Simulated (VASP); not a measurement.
The system is LiBr.

```
Br Li
1.0
     0.00000    2.75065    2.75065
     2.75065    0.00000    2.75065
     2.75065    2.75065    0.00000
Br Li
1 1
Direct
  0.50000 0.50000 0.50000
  0.00000 0.00000 0.00000
```

Base run:

| Property | Result |
| --- | --- |
| Program | VASP 6.6.1 |
| Functional | LDA |
| Potentials or basis | VASP PAW LDA potentials, release 64 (Br, Li_sv) |
| Cutoff | 750 eV |
| k mesh | 8 × 8 × 8 |
| Occupations | fermi-dirac, width 0.05 eV |
| Spin | no spin polarisation |

Its results: band gap on the k mesh 4.66 eV; pressure -2.8 GPa.

Q: The run is repeated on the same cell with these changes: functional from LDA to PBE; potentials or basis from VASP PAW LDA potentials, release 64 (Br, Li_sv) to VASP PAW PBE potentials, release 64 (Br, Li_sv). What comes out?

A: Band gap on the k mesh 4.94 eV; pressure 0.1 GPa.

Timing: of two timed runs behind this (inputs of 2 atoms), the shorter took 36 s of wall time and the longer 42 s, on one MPI rank of AMD EPYC 7R43 (Zen 3) or Intel Xeon Platinum 8375C (Ice Lake). The hosts were shared with other jobs.
